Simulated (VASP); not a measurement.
# Y4F3 (P-62m) in VASP: single point with PBE

Aim: the single point of Y4F3 with PBE.

All numbers are computed with VASP 6.6.1; they aren't measurements. Logs are shortened: lines on timing, memory, paths and dates and some standing lists are left out, and cuts for length are marked.

## 1. The cell of the first run

It takes space group P-62m (No. 189, hexagonal). The conventional cell has a = 6.896 Å, b = 6.896 Å, c = 3.707 Å, α = 90.00°, β = 90.00°, γ = 120.00°. Y (site symmetry m2m) has 3 F at 2.29 to 2.73 Å within 3.0 Å. Within 3.1 Å of Y (site symmetry -62m) lie 6 F at 2.36 Å. F (site symmetry m2m) has 5 Y at 2.29 to 2.73 Å and 2 F at 2.52 Å within 3.0 Å.

The cell was generated, and may not be a known phase.

## 2. Single point, PBE

Contents of INCAR:

```
PREC = Accurate
ENCUT = 600
EDIFF = 1E-6
ISMEAR = 0
SIGMA = 0.2
LREAL = F
LASPH = T
NELM = 120
ALGO = Normal
ISIF = 2
LWAVE = F
LCHARG = F
GGA = PE
NBANDS = 42
GGA_COMPAT = F
```

Contents of KPOINTS:

```
regular mesh
0
Gamma
  3 3 3
```

Contents of POSCAR:

```
Y4F3
1.0
    6.8959470460      0.0000000000      0.0000000000
   -3.4479735230      5.9720653250      0.0000000000
    0.0000000000      0.0000000000      3.7073714293
Y F
4 3
Direct
    0.4563448646      0.0000000000      0.5000000000
    0.0000000000      0.4563448646      0.5000000000
    0.5436551354      0.5436551354      0.5000000000
    0.0000000000      0.0000000000      0.0000000000
    0.7886524292      0.0000000000      0.5000000000
    0.0000000000      0.7886524292      0.5000000000
    0.2113475708      0.2113475708      0.5000000000
```

Potentials or basis: VASP PAW PBE potentials, release 64 (Y_sv, F).

Command:

```
cat potpaw_PBE.64/Y_sv/POTCAR potpaw_PBE.64/F/POTCAR > POTCAR
mpirun -np 1 vasp_std > vasp.out
```

OUTCAR:

```text
PREC = Accurate
   ENCUT = 600
   EDIFF = 1E-6
   ISMEAR = 0
   LREAL = F
   LASPH = T
   NELM = 120
   ISIF = 2
   GGA = PE

 ion  position               nearest neighbor table
   1  0.456  0.000  0.500-   5 2.29   6 2.73   7 2.73   3 3.49   2 3.49   3 3.49   2 3.49   4 3.65
                             4 3.65   4 4.18   4 4.18
   2  0.000  0.456  0.500-   6 2.29   7 2.73   5 2.73   3 3.49   3 3.49   1 3.49   1 3.49   4 3.65
                             4 3.65   4 4.18   4 4.18
   3  0.544  0.544  0.500-   7 2.29   6 2.73   5 2.73   2 3.49   2 3.49   1 3.49   1 3.49   4 3.65
                             4 3.65   4 4.18   4 4.18
   4  0.000  0.000  0.000-   5 2.36   5 2.36   7 2.36   6 2.36   6 2.36   7 2.36   1 3.65   1 3.65
                             3 3.65   2 3.65   3 3.65   2 3.65   1 4.18   1 4.18   2 4.18   2 4.18
   5  0.789  0.000  0.500-   1 2.29   4 2.36   4 2.36   2 2.73   3 2.73
   6  0.000  0.789  0.500-   2 2.29   4 2.36   4 2.36   1 2.73   3 2.73
   7  0.211  0.211  0.500-   3 2.29   4 2.36   4 2.36   1 2.73   2 2.73

  LATTYP: Found a hexagonal cell.
 ALAT       =     6.8959470460
 C/A-ratio  =     0.5376159945

  Lattice vectors:

 A1 = (   6.8959470460,   0.0000000000,   0.0000000000)
 A2 = (  -3.4479735230,   5.9720653250,   0.0000000000)
 A3 = (   0.0000000000,   0.0000000000,   3.7073714293)

Analysis of symmetry for initial positions (statically):
=====================================================================
 Subroutine PRICEL returns:
 Original cell was already a primitive cell.

 Routine SETGRP: Setting up the symmetry group for a
 hexagonal supercell.

 Subroutine GETGRP returns: Found 12 space group operations
 (whereof 12 operations were pure point group operations)
 out of a pool of 24 trial point group operations.

The static configuration has the point symmetry D_3h.

Analysis of symmetry for dynamics (positions and initial velocities):
=====================================================================
 Subroutine PRICEL returns:
 Original cell was already a primitive cell.

 Routine SETGRP: Setting up the symmetry group for a
 hexagonal supercell.

 Subroutine GETGRP returns: Found 12 space group operations
 (whereof 12 operations were pure point group operations)
 out of a pool of 24 trial point group operations.

The dynamic configuration has the point symmetry D_3h.

 Subroutine INISYM returns: Found 12 space group operations
 (whereof 12 operations are pure point group operations),
 and found     1 'primitive' translations

----------------------------------------------------------------------------------------

                                     Primitive cell

  volume of cell :     152.6808

  direct lattice vectors                    reciprocal lattice vectors
     6.895947046  0.000000000  0.000000000     0.145012714  0.083723130  0.000000000
    -3.447973523  5.972065325  0.000000000     0.000000000  0.167446259  0.000000000
     0.000000000  0.000000000  3.707371429     0.000000000  0.000000000  0.269732887

  length of vectors
     6.895947046  6.895947046  3.707371429     0.167446259  0.167446259  0.269732887

  position of ions in fractional coordinates (direct lattice)
     0.456344865  0.000000000  0.500000000
     1.000000000  0.456344865  0.500000000
     0.543655135  0.543655135  0.500000000
     0.000000000  0.000000000  0.000000000
     0.788652429  0.000000000  0.500000000
     1.000000000  0.788652429  0.500000000
     0.211347571  0.211347571  0.500000000

  ion indices of the primitive-cell ions
   primitive index   ion index
                 1           1
                 2           2
                 3           3
                 4           4
                 5           5
                 6           6
                 7           7

----------------------------------------------------------------------------------------

 KPOINTS: regular mesh

Automatic generation of k-mesh.
 Grid dimensions read from file:
 generate k-points for:    3    3    3

 Generating k-lattice:

  Cartesian coordinates                     Fractional coordinates (reciprocal lattice)
     0.048337571  0.027907710  0.000000000     0.333333333 -0.000000000  0.000000000
     0.000000000  0.055815420  0.000000000     0.000000000  0.333333333  0.000000000
     0.000000000  0.000000000  0.089910962     0.000000000  0.000000000  0.333333333

  Length of vectors
     0.055815420  0.055815420  0.089910962

  Shift w.r.t. Gamma in fractional coordinates (k-lattice)
     0.000000000  0.000000000  0.000000000

 Subroutine IBZKPT returns following result:
 ===========================================

 Found      6 irreducible k-points:

 Following reciprocal coordinates:
            Coordinates               Weight
  0.000000  0.000000  0.000000      1.000000
  0.333333  0.000000  0.000000      6.000000
  0.333333  0.333333  0.000000      2.000000
  0.000000  0.000000  0.333333      2.000000
  0.333333  0.000000  0.333333     12.000000
  0.333333  0.333333  0.333333      4.000000
   k-points           NKPTS =      6   k-points in BZ     NKDIM =      6   number of bands    NBANDS=     42
   number of dos      NEDOS =    301   number of ions     NIONS =      7
   total plane-waves  NPLWV =  94080
   dimension x,y,z NGX =    56 NGY =   56 NGZ =   30
   dimension x,y,z NGXF=   112 NGYF=  112 NGZF=   60
   ions per type =               4   3
   NGX,Y,Z   is equivalent  to a cutoff of  13.50, 13.50, 13.45 a.u.
   NGXF,Y,Z  is equivalent  to a cutoff of  27.00, 27.00, 26.91 a.u.
 SYSTEM =  unknown system
   PREC   = accura    normal or accurate (medium, high low for compatibility)
   ISTART =      0    job   : 0-new  1-cont  2-samecut
   ICHARG =      2    charge: 1-file 2-atom 10-const
   ISPIN  =      1    spin polarized calculation?
   LNONCOLLINEAR =      F non collinear calculations
   LSORBIT =      F    spin-orbit coupling
   LASPH  =      T    aspherical Exc in radial PAW
   ENCUT  =  600.0 eV  44.10 Ry    6.64 a.u.  13.77 13.77  7.40*2*pi/ulx,y,z
   NELM   =    120;   NELMIN=  2; NELMDL= -5     # of ELM steps
   EDIFF  = 0.1E-05   stopping-criterion for ELM
   LREAL  =      F    real-space projection
   EDIFFG = 0.1E-04   stopping-criterion for IOM
   NSW    =      0    number of steps for IOM
   IBRION =     -1    ionic relax: 0-MD 1-quasi-New 2-CG
   NFREE  =      0    steps in history (QN), initial steepest desc. (CG)
   ISIF   =      2    stress and relaxation
   ISYM   =      2    0-nonsym 1-usesym 2-fastsym
   POTIM  = 0.5000    time-step for ionic-motion
   TEBEG  =    0.0;   TEEND  =   0.0 temperature during run
   PSTRESS=    0.0 pullay stress
   NELECT =      65.0000    total number of electrons
   NUPDOWN=      -1.0000    fix difference up-down
   EMIN   =  10.00;   EMAX   =-10.00  energy-range for DOS
   EFERMI =   0.00;   METHOD = LEGACY
   ISMEAR =     0;   SIGMA  =   0.20  broadening in eV -4-tet -1-fermi 0-gaus
   EFERMI_NEDOS =   21; number of points for ismear=-14 and -15
   IALGO  =     38    algorithm
   IMIX   =      4    mixing-type and parameters
     AMIX     =   0.40;   BMIX     =  1.00
     AMIX_MAG =   1.60;   BMIX_MAG =  1.00
  volume/ion in A,a.u.               =      21.81       147.19
  Fermi-wavevector in a.u.,A,eV,Ry     =   1.231547  2.327287 20.636075  1.516709
  Thomas-Fermi vector in A             =   2.366353
   LORBIT       =      0    0 simple, 1 ext, 2 COOP (PROOUT), +10 PAW based schemes
   GGA     = PE    functional components
   LHFCALC =     F    Hartree Fock is set to
   AEXX    =    0.0000 exact exchange contribution
   IVDW    =     0    specifies the selected vdW correction
   LEPSILON=     F    determine dielectric tensor
   LRPA    =     F    only Hartree local field effects (RPA)
 non-spin polarized calculation
 Gauss-broadening in eV      SIGMA  =   0.20
  energy-cutoff  :      600.00
  volume of cell :      152.68
 maximum number of plane-waves:      5114
 NGX is ok and might be reduce to    56

 number of electron      64.9999989 magnetization

 Free energy of the ion-electron system (eV)
  ---------------------------------------------------
  ext. energy  EPLUGINS =         0.00000000
  ---------------------------------------------------
  free energy    TOTEN  =       -44.87582338 eV

  energy without entropy =      -44.74946230  energy(sigma->0) =      -44.81264284

 E-fermi :   3.9599     XC(G=0):  -9.6136

 val. band max:        3.8950958255   @ k =   0.3333   0.0000   0.3333
 cond. band min:       4.1849931673   @ k =   0.3333   0.0000   0.0000
 fundamental gap:      0.2898973418
 Fermi energy:         3.9599161884

 k-point     1 :       0.0000    0.0000    0.0000
  band No.  band energies     occupation
      1     -39.8157      2.00000
      2     -39.4932      2.00000
      3     -39.4468      2.00000
      4     -39.4468      2.00000
      5     -23.2072      2.00000
      6     -23.2072      2.00000
[... 34 lines left out ...]
     41       6.2588      0.00000
     42       6.4448      0.00000

 k-point     2 :       0.3333    0.0000    0.0000
  band No.  band energies     occupation
      1     -39.8150      2.00000
      2     -39.4841      2.00000
      3     -39.4568      2.00000
      4     -39.4467      2.00000
      5     -23.3168      2.00000
      6     -23.1712      2.00000
[... 34 lines left out ...]
     41       6.2905      0.00000
     42       6.3003      0.00000

 k-point     3 :       0.3333    0.3333    0.0000
  band No.  band energies     occupation
      1     -39.8146      2.00000
      2     -39.4709      2.00000
      3     -39.4709      2.00000
      4     -39.4463      2.00000
      5     -23.3515      2.00000
      6     -23.1052      2.00000
[... 34 lines left out ...]
     41       6.1192      0.00000
     42       6.6584      0.00000

 k-point     4 :       0.0000    0.0000    0.3333
  band No.  band energies     occupation
      1     -39.7928      2.00000
      2     -39.4845      2.00000
      3     -39.4371      2.00000
      4     -39.4371      2.00000
      5     -23.6288      2.00000
      6     -23.0725      2.00000
[... 34 lines left out ...]
     41       6.8442      0.00000
     42       6.8450      0.00000

 k-point     5 :       0.3333    0.0000    0.3333
  band No.  band energies     occupation
      1     -39.7926      2.00000
      2     -39.4746      2.00000
      3     -39.4472      2.00000
      4     -39.4372      2.00000
      5     -23.7253      2.00000
      6     -23.0371      2.00000
[... 34 lines left out ...]
     41       6.6673      0.00000
     42       6.7800      0.00000

 k-point     6 :       0.3333    0.3333    0.3333
  band No.  band energies     occupation
      1     -39.7925      2.00000
      2     -39.4610      2.00000
      3     -39.4610      2.00000
      4     -39.4372      2.00000
      5     -23.7652      2.00000
      6     -22.9687      2.00000
[... 34 lines left out ...]
     41       6.3807      0.00000
     42       6.4268      0.00000

------------------------ aborting loop because EDIFF is reached ----------------------------------------

  FORCE on cell =-STRESS in cart. coord.  units (eV):
  Direction    XX          YY          ZZ          XY          YZ          ZX
  --------------------------------------------------------------------------------------
  -------------------------------------------------------------------------------------
  Total        0.0882111      0.0882111     -0.2100248      0.0000000      0.0000000      0.0000000
  in kB        0.9256553      0.9256553     -2.2039241      0.0000000      0.0000000      0.0000000
  external PRESSURE =      -0.1175378 kB  Pullay stress =       0.0000000 kB

 VOLUME and BASIS-vectors are now :
 -----------------------------------------------------------------------------
  energy-cutoff  :      600.00
  volume of cell :      152.68
      direct lattice vectors                 reciprocal lattice vectors
     6.895947046  0.000000000  0.000000000     0.145012714  0.083723130  0.000000000
    -3.447973523  5.972065325  0.000000000     0.000000000  0.167446259  0.000000000
     0.000000000  0.000000000  3.707371429     0.000000000  0.000000000  0.269732887

 POSITION                                       TOTAL-FORCE (eV/Angst)
 -----------------------------------------------------------------------------------
      3.14693      0.00000      1.85369         0.036437     -0.000000     -0.000000
     -1.57347      2.72532      1.85369        -0.018218      0.031555      0.000000
      1.87451      3.24674      1.85369        -0.018218     -0.031555      0.000000
      0.00000      0.00000      0.00000        -0.000000     -0.000000      0.000000
      5.43851      0.00000      1.85369         0.008233     -0.000000      0.000000
     -2.71925      4.70988      1.85369        -0.004116      0.007130      0.000000
      0.72872      1.26218      1.85369        -0.004116     -0.007130      0.000000
 -----------------------------------------------------------------------------------
    total drift:                               -0.000001     -0.000001      0.000000

  FREE ENERGIE OF THE ION-ELECTRON SYSTEM (eV)
  ---------------------------------------------------
  free  energy   TOTEN  =       -44.8758233799 eV

  energy  without entropy=      -44.7494623000  energy(sigma->0) =      -44.81264284
```

Wall time 88 s (1 thread of Intel Xeon 8481C, shared host); peak memory 0.31 GiB.

What came out:

```yaml
Free_energy: -44.8758 eV
Pressure: 0.0 GPa
Largest_force: 0.036 eV/Å
Band_gap_on_the_k_mesh: zero (an odd number of electrons rules out a gap without spin polarisation)
```

Forces on the atoms (eV/Å):
```
Y    0.036  0.000  0.000
Y   -0.018  0.032  0.000
Y   -0.018 -0.032  0.000
Y    0.000  0.000  0.000
F    0.008  0.000  0.000
F   -0.004  0.007  0.000
F   -0.004 -0.007  0.000
```

Caveat: the k points lie up to 0.56 Å⁻¹ apart, too coarse for converged energies and pressures of a metal; an odd number of electrons without spin polarisation forces a metal; a magnetic or distorted state may lie lower.

The gap in the log of VASP goes by the Fermi energy; the results here count the filled bands.